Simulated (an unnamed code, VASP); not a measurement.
One calculation of HfSi2N2, two programs

Contents of INCAR:

```
SYSTEM = HfSi2N2
PREC = Accurate
ENCUT = 520
EDIFF = 1E-6
ISMEAR = 0
SIGMA = 0.1
LREAL = .FALSE.
LASPH = .TRUE.
NELM = 60
ALGO = Normal
ISIF = 2
LWAVE = .FALSE.
LCHARG = .FALSE.
GGA = PE
NBANDS = 22
```

KPOINTS

```
regular mesh
0
G
  6 6 6
  0 0 0
```

POSCAR

```
HfSi2N2
1.0
    0.0000000000      2.4772027900      5.4606107000
    2.4502027900      0.0000000000      5.4606107000
    2.4502027900      2.4772027900      0.0000000000
Hf Si N
1 2 2
Direct
    0.0000000000      0.0000000000      0.0000000000
    0.7500000000      0.7500000000      0.7500000000
    0.2500000000      0.2500000000      0.2500000000
    0.3612000000      0.3612000000      0.6388000000
    0.6388000000      0.6388000000      0.3612000000
```

Input for the unnamed code:

```yaml
crystal:
  lattice:
    - [0.0, 2.47720279, 5.4606107]
    - [2.45020279, 0.0, 5.4606107]
    - [2.45020279, 2.47720279, 0.0]
  atoms:
    - { symbol: Hf, position: [0.0, 0.0, 0.0] }
    - { symbol: Si, position: [0.75, 0.75, 0.75] }
    - { symbol: Si, position: [0.25, 0.25, 0.25] }
    - { symbol: "N", position: [0.3612, 0.3612, 0.6388] }
    - { symbol: "N", position: [0.6388, 0.6388, 0.3612] }
basis:
  ecutwfc: 420
kpoints:
  mp_grid: { grid: [6, 6, 6] }
hamiltonian:
  xc: pbe
scf:
  occupations: { method: gaussian, width: 0.1 }
  lower_state_search: "off"
output:
  forces: true
  stress: true
  eigenvalues: true
```

Change from the starting cell: species swapped into the SrFe2As2 type (Fmmm, No. 69).

Alike in both runs: task single point; functional PBE; k mesh 6 × 6 × 6; occupations gaussian, width 0.1 eV; no spin polarisation.

```csv
,VASP,unnamed code
version,VASP 6.6.1,unnamed code
potentials or method,"VASP PAW PBE potentials, release 64 (Hf_pv, Si, N)","scalar-relativistic, plane waves, PAW"
plane-wave cutoff (eV),520,420
valence electrons in the cell,28,44
```

```tsv
	VASP	unnamed code	unnamed code less VASP
gap on the k mesh at the Fermi level (eV)	none	none	-
pressure (GPa)	-6.6	-6.3	+0.33
traceless stress, the component that is largest in VASP (GPa)	-9.43	-9.40	+0.028
rms of the force components (eV/Å)	0.044	0.033	-0.0110
```

Atom by atom the forces differ by 0.011 eV/Å (rms over components). A gap of «none» marks a metal or a gap that the smearing closes. The functional is the same, so the differences come from potentials, cutoffs and numerics. VASP's potentials hold 28 valence electrons a cell and the unnamed code's 44, so a difference there can come from the potentials and not from the codes.

Spin-orbit coupling is off throughout.

Run times:

|  | unnamed code | VASP |
| --- | --- | --- |
| wall time | 11 s | not given |
| run on | 1 thread | 1 core |
| processor | Intel Xeon at 2.5 GHz (Skylake/Cascade Lake) | Intel Xeon 6975P-C (Granite Rapids) |
| launch command | `dft run input.yaml --threads 1 --pin off --max-ram 2560MiB --backend cpu --events-out ev --progress --plain --runs-dir out` | `mpirun -np 1 vasp_std > vasp.out` |

Each run was timed once on a shared host, so it is rough. A time includes anything else that the run computed. The unnamed code was a development build.
